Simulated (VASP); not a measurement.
# AlP3 (P6_3/mcm) in VASP: notebook

Runs on AlP3. Level: PBE. Tasks: single point, relaxation of cell and atoms.

Everything below comes from runs of VASP 6.6.1. Logs are shortened: lines on timing, memory, paths and dates and some standing lists are left out, and cuts for length are marked.

**1. The cell of the first run**

It takes space group P6_3/mcm (No. 193, hexagonal). Conventional cell: a = 4.607 Å, b = 4.607 Å, c = 7.217 Å, α = 90.00°, β = 90.00°, γ = 120.00°. Within 3.4 Å of Al (site symmetry -3m) lie 12 P at 2.52 to 3.37 Å. P (site symmetry m2m) has 6 P at 2.49 to 3.05 Å and 4 Al at 2.52 to 3.37 Å within 3.4 Å.

**2. Single point, PBE**

Input file INCAR:

```
  PREC = Accurate
  ENCUT = 500
  EDIFF = 1E-6
  ISMEAR = 0
  SIGMA = 0.1
  LREAL = F
  LASPH = T
  NELM = 120
  ALGO = Normal
  ISIF = 2
  LWAVE = F
  LCHARG = F
  GGA = PE
  NBANDS = 28
  GGA_COMPAT = F
```

Input file KPOINTS:

```
Automatic mesh
0
Gamma
  3 3 4
```

Input file POSCAR:

```
AlP3
1.0
    4.6074996682      0.0000000000      0.0000000000
   -2.3037498341      3.9902117606      0.0000000000
    0.0000000000      0.0000000000      7.2172030015
Al P
2 6
Direct
    0.0000000000      0.0000000000      0.0000000000
    0.0000000000      0.0000000000      0.5000000000
    0.3818735990      0.0000000000      0.2500000000
    0.3818735990      0.3818735990      0.7500000000
    0.0000000000      0.3818735990      0.2500000000
    0.6181264010      0.0000000000      0.7500000000
    0.6181264010      0.6181264010      0.2500000000
    0.0000000000      0.6181264010      0.7500000000
```

Potentials or basis: VASP PAW PBE potentials, release 64 (Al, P).

On the command line:

```sh
$ cat potpaw_PBE.64/Al/POTCAR potpaw_PBE.64/P/POTCAR > POTCAR
$ mpirun -np 1 vasp_std > vasp.out
```

OUTCAR:

```text
PREC = Accurate
   ENCUT = 500
   EDIFF = 1E-6
   ISMEAR = 0
   LREAL = F
   LASPH = T
   NELM = 120
   ISIF = 2
   GGA = PE

 ion  position               nearest neighbor table
   1  0.000  0.000  0.000-   3 2.52   6 2.52   5 2.52   4 2.52   7 2.52   8 2.52
   2  0.000  0.000  0.500-   3 2.52   6 2.52   5 2.52   4 2.52   7 2.52   8 2.52
   3  0.382  0.000  0.250-   7 2.49   5 2.49   7 2.49   5 2.49   1 2.52   2 2.52
   4  0.382  0.382  0.750-   8 2.49   8 2.49   6 2.49   6 2.49   1 2.52   2 2.52
   5  0.000  0.382  0.250-   7 2.49   7 2.49   3 2.49   3 2.49   1 2.52   2 2.52
   6  0.618  0.000  0.750-   4 2.49   8 2.49   4 2.49   8 2.49   2 2.52   1 2.52
   7  0.618  0.618  0.250-   5 2.49   5 2.49   3 2.49   3 2.49   1 2.52   2 2.52
   8  0.000  0.618  0.750-   4 2.49   4 2.49   6 2.49   6 2.49   2 2.52   1 2.52

  LATTYP: Found a hexagonal cell.
 ALAT       =     4.6074996682
 C/A-ratio  =     1.5664033687

  Lattice vectors:

 A1 = (   4.6074996682,   0.0000000000,   0.0000000000)
 A2 = (  -2.3037498341,   3.9902117606,   0.0000000000)
 A3 = (   0.0000000000,   0.0000000000,   7.2172030015)

Analysis of symmetry for initial positions (statically):
=====================================================================
 Subroutine PRICEL returns:
 Original cell was already a primitive cell.

 Routine SETGRP: Setting up the symmetry group for a
 hexagonal supercell.

 Subroutine GETGRP returns: Found 24 space group operations
 (whereof 12 operations were pure point group operations)
 out of a pool of 24 trial point group operations.

The static configuration has the point symmetry D_3d.
 The point group associated with its full space group is D_6h.

Analysis of symmetry for dynamics (positions and initial velocities):
=====================================================================
 Subroutine PRICEL returns:
 Original cell was already a primitive cell.

 Routine SETGRP: Setting up the symmetry group for a
 hexagonal supercell.

 Subroutine GETGRP returns: Found 24 space group operations
 (whereof 12 operations were pure point group operations)
 out of a pool of 24 trial point group operations.

The dynamic configuration has the point symmetry D_3d.
 The point group associated with its full space group is D_6h.

 Subroutine INISYM returns: Found 24 space group operations
 (whereof 12 operations are pure point group operations),
 and found     1 'primitive' translations

----------------------------------------------------------------------------------------

                                     Primitive cell

  volume of cell :     132.6876

  direct lattice vectors                    reciprocal lattice vectors
     4.607499668  0.000000000  0.000000000     0.217037455  0.125306633  0.000000000
    -2.303749834  3.990211761  0.000000000     0.000000000  0.250613266  0.000000000
     0.000000000  0.000000000  7.217203001     0.000000000  0.000000000  0.138557832

  length of vectors
     4.607499668  4.607499668  7.217203001     0.250613266  0.250613266  0.138557832

  position of ions in fractional coordinates (direct lattice)
     0.000000000  0.000000000  0.000000000
     0.000000000  0.000000000  0.500000000
     0.381873599  0.000000000  0.250000000
     0.381873599  0.381873599  0.750000000
     0.000000000  0.381873599  0.250000000
     0.618126401  0.000000000  0.750000000
     0.618126401  0.618126401  0.250000000
     0.000000000  0.618126401  0.750000000

  ion indices of the primitive-cell ions
   primitive index   ion index
                 1           1
                 2           2
                 3           3
                 4           4
                 5           5
                 6           6
                 7           7
                 8           8

----------------------------------------------------------------------------------------

 KPOINTS: Automatic mesh

Automatic generation of k-mesh.
 Grid dimensions read from file:
 generate k-points for:    3    3    4

 Generating k-lattice:

  Cartesian coordinates                     Fractional coordinates (reciprocal lattice)
     0.072345818  0.041768878  0.000000000     0.333333333  0.000000000  0.000000000
     0.000000000  0.083537755  0.000000000     0.000000000  0.333333333  0.000000000
     0.000000000  0.000000000  0.034639458     0.000000000  0.000000000  0.250000000

  Length of vectors
     0.083537755  0.083537755  0.034639458

  Shift w.r.t. Gamma in fractional coordinates (k-lattice)
     0.000000000  0.000000000  0.000000000

 Subroutine IBZKPT returns following result:
 ===========================================

 Found      9 irreducible k-points:

 Following reciprocal coordinates:
            Coordinates               Weight
  0.000000  0.000000  0.000000      1.000000
  0.333333 -0.000000  0.000000      6.000000
  0.333333  0.333333  0.000000      2.000000
  0.000000  0.000000  0.250000      2.000000
  0.333333 -0.000000  0.250000     12.000000
  0.333333  0.333333  0.250000      4.000000
  0.000000  0.000000  0.500000      1.000000
  0.333333 -0.000000  0.500000      6.000000
  0.333333  0.333333  0.500000      2.000000
   k-points           NKPTS =      9   k-points in BZ     NKDIM =      9   number of bands    NBANDS=     28
   number of dos      NEDOS =    301   number of ions     NIONS =      8
   total plane-waves  NPLWV =  69984
   dimension x,y,z NGX =    36 NGY =   36 NGZ =   54
   dimension x,y,z NGXF=    72 NGYF=   72 NGZF=  108
   ions per type =               2   6
   NGX,Y,Z   is equivalent  to a cutoff of  12.99, 12.99, 12.44 a.u.
   NGXF,Y,Z  is equivalent  to a cutoff of  25.98, 25.98, 24.88 a.u.
 SYSTEM =  unknown system
   PREC   = accura    normal or accurate (medium, high low for compatibility)
   ISTART =      0    job   : 0-new  1-cont  2-samecut
   ICHARG =      2    charge: 1-file 2-atom 10-const
   ISPIN  =      1    spin polarized calculation?
   LNONCOLLINEAR =      F non collinear calculations
   LSORBIT =      F    spin-orbit coupling
   LASPH  =      T    aspherical Exc in radial PAW
   ENCUT  =  500.0 eV  36.75 Ry    6.06 a.u.   8.40  8.40 13.16*2*pi/ulx,y,z
   NELM   =    120;   NELMIN=  2; NELMDL= -5     # of ELM steps
   EDIFF  = 0.1E-05   stopping-criterion for ELM
   LREAL  =      F    real-space projection
   EDIFFG = 0.1E-04   stopping-criterion for IOM
   NSW    =      0    number of steps for IOM
   IBRION =     -1    ionic relax: 0-MD 1-quasi-New 2-CG
   NFREE  =      0    steps in history (QN), initial steepest desc. (CG)
   ISIF   =      2    stress and relaxation
   ISYM   =      2    0-nonsym 1-usesym 2-fastsym
   POTIM  = 0.5000    time-step for ionic-motion
   TEBEG  =    0.0;   TEEND  =   0.0 temperature during run
   PSTRESS=    0.0 pullay stress
   NELECT =      36.0000    total number of electrons
   NUPDOWN=      -1.0000    fix difference up-down
   EMIN   =  10.00;   EMAX   =-10.00  energy-range for DOS
   EFERMI =   0.00;   METHOD = LEGACY
   ISMEAR =     0;   SIGMA  =   0.10  broadening in eV -4-tet -1-fermi 0-gaus
   EFERMI_NEDOS =   21; number of points for ismear=-14 and -15
   IALGO  =     38    algorithm
   IMIX   =      4    mixing-type and parameters
     AMIX     =   0.40;   BMIX     =  1.00
     AMIX_MAG =   1.60;   BMIX_MAG =  1.00
  volume/ion in A,a.u.               =      16.59       111.93
  Fermi-wavevector in a.u.,A,eV,Ry     =   1.059820  2.002770 15.282326  1.123219
  Thomas-Fermi vector in A             =   2.195179
   LORBIT       =      0    0 simple, 1 ext, 2 COOP (PROOUT), +10 PAW based schemes
   GGA     = PE    functional components
   LHFCALC =     F    Hartree Fock is set to
   AEXX    =    0.0000 exact exchange contribution
   IVDW    =     0    specifies the selected vdW correction
   LEPSILON=     F    determine dielectric tensor
   LRPA    =     F    only Hartree local field effects (RPA)
 non-spin polarized calculation
 Gauss-broadening in eV      SIGMA  =   0.10
  energy-cutoff  :      500.00
  volume of cell :      132.69
 maximum number of plane-waves:      3410
 NGX is ok and might be reduce to    36
   NGX = 17   NGY = 17   NGZ = 27

 number of electron      35.9999998 magnetization

 Free energy of the ion-electron system (eV)
  ---------------------------------------------------
  ext. energy  EPLUGINS =         0.00000000
  ---------------------------------------------------
  free energy    TOTEN  =       -39.04827161 eV

  energy without entropy =      -39.04173968  energy(sigma->0) =      -39.04500565

 E-fermi :   7.3398     XC(G=0): -10.4429

 val. band max:        7.2946749230   @ k =   0.0000   0.0000   0.0000
 cond. band min:       7.4343822468   @ k =   0.0000   0.0000   0.2500
 fundamental gap:      0.1397073238
 Fermi energy:         7.3397973823

 k-point     1 :       0.0000    0.0000    0.0000
  band No.  band energies     occupation
      1      -7.3501      2.00000
      2      -6.6084      2.00000
      3      -0.2513      2.00000
      4       0.2069      2.00000
      5       0.2069      2.00000
      6       0.2632      2.00000
[... 20 lines left out ...]
     27      13.5978      0.00000
     28      13.8560      0.00000

 k-point     2 :       0.3333   -0.0000    0.0000
  band No.  band energies     occupation
      1      -6.3825      2.00000
      2      -5.6682      2.00000
      3      -3.4853      2.00000
      4      -2.7882      2.00000
      5      -1.1579      2.00000
      6      -0.8835      2.00000
[... 20 lines left out ...]
     27      12.0007      0.00000
     28      12.4966      0.00000

 k-point     3 :       0.3333    0.3333    0.0000
  band No.  band energies     occupation
      1      -4.6543      2.00000
      2      -4.6543      2.00000
      3      -4.0602      2.00000
      4      -4.0602      2.00000
      5      -3.9618      2.00000
      6      -2.9475      2.00000
[... 151 lines left out ...]
      3      -3.1733      2.00000
      4      -3.1733      2.00000
      5      -0.9967      2.00000
      6      -0.9967      2.00000
[... 20 lines left out ...]
     27      12.7135      0.00000
     28      12.7135      0.00000

 k-point     9 :       0.3333    0.3333    0.5000
  band No.  band energies     occupation
      1      -4.3817      2.00000
      2      -4.3817      2.00000
      3      -4.3817      2.00000
      4      -4.3817      2.00000
      5      -3.5324      2.00000
      6      -3.5324      2.00000
[... 20 lines left out ...]
     27      13.2265      0.00000
     28      13.2265      0.00000

------------------------ aborting loop because EDIFF is reached ----------------------------------------

  FORCE on cell =-STRESS in cart. coord.  units (eV):
  Direction    XX          YY          ZZ          XY          YZ          ZX
  --------------------------------------------------------------------------------------
  -------------------------------------------------------------------------------------
  Total       -0.1544828     -0.1544828      0.0301917      0.0000000      0.0000000      0.0000000
  in kB       -1.8653503     -1.8653503      0.3645593      0.0000000      0.0000000      0.0000000
  external PRESSURE =      -1.1220471 kB  Pullay stress =       0.0000000 kB

 VOLUME and BASIS-vectors are now :
 -----------------------------------------------------------------------------
  energy-cutoff  :      500.00
  volume of cell :      132.69
      direct lattice vectors                 reciprocal lattice vectors
     4.607499668  0.000000000  0.000000000     0.217037455  0.125306633  0.000000000
    -2.303749834  3.990211761  0.000000000     0.000000000  0.250613266  0.000000000
     0.000000000  0.000000000  7.217203001     0.000000000  0.000000000  0.138557832

 POSITION                                       TOTAL-FORCE (eV/Angst)
 -----------------------------------------------------------------------------------
      0.00000      0.00000      0.00000        -0.000000     -0.000000      0.000000
      0.00000      0.00000      3.60860        -0.000000     -0.000000      0.000000
      1.75948      0.00000      1.80430         0.006448     -0.000000     -0.000000
      0.87974      1.52376      5.41290         0.003224      0.005584     -0.000000
     -0.87974      1.52376      1.80430        -0.003224      0.005584     -0.000000
      2.84802      0.00000      5.41290        -0.006448     -0.000000      0.000000
      1.42401      2.46646      1.80430        -0.003224     -0.005584      0.000000
     -1.42401      2.46646      5.41290         0.003224     -0.005584      0.000000
 -----------------------------------------------------------------------------------
    total drift:                                0.000000      0.000000     -0.000000

  FREE ENERGIE OF THE ION-ELECTRON SYSTEM (eV)
  ---------------------------------------------------
  free  energy   TOTEN  =       -39.0482716119 eV

  energy  without entropy=      -39.0417396814  energy(sigma->0) =      -39.04500565
```

Wall time 33 s (1 thread of Intel Xeon (Emerald Rapids), shared host); peak memory 0.24 GiB.

What came out:

- Free energy: -39.0483 eV
- Pressure: -0.1 GPa
- Largest force: 0.006 eV/Å
- Band gap on the k mesh: zero (bands 18 and 19 overlap by 0.17 eV)

Forces in eV/Å, atoms in the order of the input:
```
Al   0.000  0.000  0.000
Al   0.000  0.000  0.000
P    0.006  0.000  0.000
P    0.003  0.006  0.000
P   -0.003  0.006  0.000
P   -0.006  0.000  0.000
P   -0.003 -0.006  0.000
P    0.003 -0.006  0.000
```

Stress tensor (GPa, compression positive):
```
-0.19  0.00  0.00
 0.00 -0.19  0.00
 0.00  0.00  0.04
```

Caveat: the k points lie up to 0.52 Å⁻¹ apart; semilocal functionals underestimate gaps, and a narrow one can read as zero.

**3. Single point, PBE**

This run uses another cell than the first one, of 16.90 Å³/atom.

Input file INCAR:

```
PREC     = Accurate       # precision mode
ENCUT    = 500            # plane-wave cutoff, eV
EDIFF    = 1E-6           # SCF threshold, eV
ISMEAR   = 0              # smearing method
SIGMA    = 0.1            # smearing width, eV
LREAL    = False          # projectors in reciprocal space
LASPH    = True           # aspherical terms in the spheres
NELM     = 120            # most SCF steps
ALGO     = Normal         # electronic algorithm
ISIF     = 2              # what is computed and relaxed
LWAVE    = False          # write WAVECAR
LCHARG   = False          # write CHGCAR
GGA      = PE             # functional
NBANDS   = 28             # bands
GGA_COMPAT= False
```

Input file KPOINTS:

```
regular mesh
0
Gamma
  9 9 6
```

Input file POSCAR:

```
AlP3
1.0
    4.6384935817      0.0000000000      0.0000000000
   -2.3192467908      4.0170532770      0.0000000000
    0.0000000000      0.0000000000      7.2553280797
Al P
2 6
Direct
    0.0000000000      0.0000000000      0.0000000000
    0.0000000000      0.0000000000      0.5000000000
    0.3727395901      0.0000000000      0.2500000000
    0.3727395901      0.3727395901      0.7500000000
    0.0000000000      0.3727395901      0.2500000000
    0.6272604099      0.0000000000      0.7500000000
    0.6272604099      0.6272604099      0.2500000000
    0.0000000000      0.6272604099      0.7500000000
```

Potentials or basis: VASP PAW PBE potentials, release 64 (Al, P).

On the command line:

```sh
$ cat potpaw_PBE.64/Al/POTCAR potpaw_PBE.64/P/POTCAR > POTCAR
$ mpirun -np 1 vasp_std > vasp.out
```

It took 2.1 min on 1 thread of Intel Xeon (Emerald Rapids), shared host; peak memory 0.32 GiB.

Results (log left out):

* Free energy: -38.3953 eV
* Pressure: -0.1 GPa
* Largest force: 0.005 eV/Å
* Band gap on the k mesh: zero (bands 18 and 19 overlap by 1.00 eV)

Forces on the atoms (eV/Å):
```
Al   0.000  0.000  0.000
Al   0.000  0.000  0.000
P    0.005  0.000  0.000
P    0.003  0.004  0.000
P   -0.003  0.004  0.000
P   -0.005  0.000  0.000
P   -0.003 -0.004  0.000
P    0.003 -0.004  0.000
```

Stress tensor (GPa, compression positive):
```
-0.17  0.00  0.00
 0.00 -0.17  0.00
 0.00  0.00 -0.07
```

Levels at points of the mesh, in eV from the Fermi level:
```csv
k point,band 14,band 15,band 16,band 17,band 18,band 19,band 20,band 21,band 22,band 23
"(0.00, 0.00, 0.00)",-4.39,-3.87,-3.35,-0.78,-0.78,-0.08,-0.08,0.82,2.38,4.76
"(0.00, 0.00, 0.50)",-4.61,-4.19,-4.19,-0.02,-0.02,-0.02,-0.02,3.59,3.59,4.17
```

[end of part 1 of 2]

The gap in the log of VASP goes by the Fermi energy; the results here count the filled bands.